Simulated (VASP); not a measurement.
A run of VASP 6.6.1:

File INCAR:

```
SYSTEM = Si
ALGO = Normal
EDIFF = 1E-7
ENCUT = 520
GGA = PE
ISIF = 2
ISMEAR = 0
ISYM = 0
LASPH = .TRUE.
LCHARG = .FALSE.
LREAL = .FALSE.
LWAVE = .FALSE.
NBANDS = 21
NELM = 100
PREC = Accurate
SIGMA = 0.05
```

The input KPOINTS:

```
k-points
0
G
  8 8 3
  0 0 0
```

File POSCAR:

```
Si
1.0
    2.7348811930     -2.7348811930      0.0000000000
    2.7348811930      0.0000000000     -2.7348811930
    7.2930165148      4.5581353218      4.5581353218
Si
6
Direct
    0.4861222222      0.4861222222      0.5416333333
    0.9305666667     -0.0694333333      0.2083000000
    0.0416777778      0.0416777778      0.8749666667
    0.4027888889      0.4027888889      0.7916333333
    0.8472333333      0.8472333333      0.4583000000
    0.2916777778      0.2916777778      0.1249666667
```

Potentials or basis: VASP PAW PBE potentials, release 64 (Si).

Command:

```bash
$ cat potpaw_PBE.64/Si/POTCAR > POTCAR
$ mpirun -np 1 vasp_std > vasp.out
```

Hardware: 1 thread of Intel(R) Xeon(R) 6975P-C (Granite Rapids) (shared host).

How long does it take, and how much memory?

Wall time 2.3 min on 1 thread of Intel(R) Xeon(R) 6975P-C (Granite Rapids), with other jobs on the host, peak memory 0.34 GiB. Counts: scf iterations 16, k points 98.
